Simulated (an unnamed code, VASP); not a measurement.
H5Pt2 in VASP and in the unnamed code

```xyz
7
Lattice="3.4157 0.0000 0.0000 0.0000 3.4157 0.0000 0.0000 0.0000 6.1995" Properties=species:S:1:pos:R:3 pbc="T T T"
H     2.7182    2.7182    4.8820
H     0.6975    0.6975    4.8820
H     0.6975    2.7182    4.8820
H     2.7182    0.6975    4.8820
H     1.7079    1.7079    2.2271
Pt    1.7079    0.0000    1.8426
Pt    0.0000    1.7079    1.8426
```

Alike in both runs: task single point; functional PBE; k mesh 6 × 6 × 4; occupations gaussian, width 0.1 eV; no spin polarisation.

```csv
,VASP,unnamed code
version,VASP 6.6.1,unnamed code
potentials or method,"VASP PAW PBE potentials, release 64 (H, Pt)","scalar-relativistic, plane waves, PAW"
plane-wave cutoff (eV),520,420
valence electrons in the cell,25,41
```

VASP gave:

```
gap on the k mesh at the Fermi level (eV)                     : none
pressure (GPa)                                                : 17.8
traceless stress, the component that is largest in VASP (GPa) : -17.05
rms of the force components (eV/Å)                            : 0.422
```

Q: Estimate the unnamed code's values.

A: gap on the k mesh at the Fermi level (eV): none; pressure (GPa): 18.1; traceless stress, the component that is largest in VASP (GPa): -17.17; rms of the force components (eV/Å): 0.418.

Atom by atom the forces differ by 0.007 eV/Å (rms over components). A gap of «none» marks a metal or a gap that the smearing closes. VASP's potentials hold 25 valence electrons a cell and the unnamed code's 41, so a difference there can come from the potentials and not from the codes.

Neither program's run includes spin-orbit coupling.

Time and hardware:

- unnamed code: 4 s of wall time on 1 thread of an Arm Neoverse V2, started by `dft run input.yaml --threads 1 --pin off --max-ram 2560MiB --backend cpu --events-out ev --progress --plain --runs-dir out`.

Each time is that of a single run on a shared host, so it is rough. A time includes anything else that the run computed. The unnamed code was a development build.
